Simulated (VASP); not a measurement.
Crystal: AlN.

```
Al N
1.0
     3.08862    0.00000   -0.30886
    -1.54431    2.67482    0.15443
    -0.49436    0.00000    5.07558
Al N
2 2
Cartesian
  -0.0008 1.7832 0.0077
  1.2964 0.8916 2.3911
  -0.1896 1.7832 1.9464
  1.1076 0.8916 4.3297
```

This cell differs from its parent crystal: engineering shear strain xz -0.2000, normal strain along z +0.0267.

```yaml
Program: VASP 6.6.1
Task: relaxation of the atoms
Functional: LDA
Potentials_or_basis: VASP PAW LDA potentials, release 64 (Al, N)
Cutoff: 520 eV
k_mesh: 9 × 9 × 6
Occupations: gaussian, width 0.05 eV
Spin: no spin polarisation
```

At the start: pressure -1.5 GPa; volume 10.38 Å³/atom.

Question: How do energy, volume and symmetry change on relaxing?

Answer: Over 10 steps the energy falls by 27.2 meV/atom at a fixed cell; space group Cc (No. 9, to 0.1 Å) before and after.

The path:
```
step  energy change (eV)  largest force (eV/Å)  pressure (GPa)
   1              0.0000                1.4154           -1.48
   2             -0.0656                0.7982           -4.52
   3             -0.1033                0.2803           -3.85
   4             -0.1077                0.0937           -4.15
   5             -0.1078                0.0593           -4.11
   6             -0.1082                0.0450           -4.11
   7             -0.1088                0.0313           -4.11
   8             -0.1088                0.0316           -4.11
   9             -0.1089                0.0234           -4.12
  10             -0.1089                0.0039           -4.12
```

Final structure:
```
Al N
1.0
     3.08862    0.00000   -0.30886
    -1.54431    2.67482    0.15443
    -0.49436    0.00000    5.07558
Al N
2 2
Cartesian
  0.0342 1.7789 0.0284
  1.3313 0.8959 2.4118
  -0.2245 1.8100 1.9257
  1.0726 0.8648 4.3090
```

Caveat: the cell differs from its parent crystal (engineering shear strain xz -0.2000, normal strain along z +0.0267).

The LDA relaxation behind this (4 atoms in its input) took 1.7 min of wall time on one MPI rank of Intel Xeon 6975P-C (Granite Rapids). Command: `mpirun -np 1 vasp_std > vasp.out`. The host was shared with other jobs.
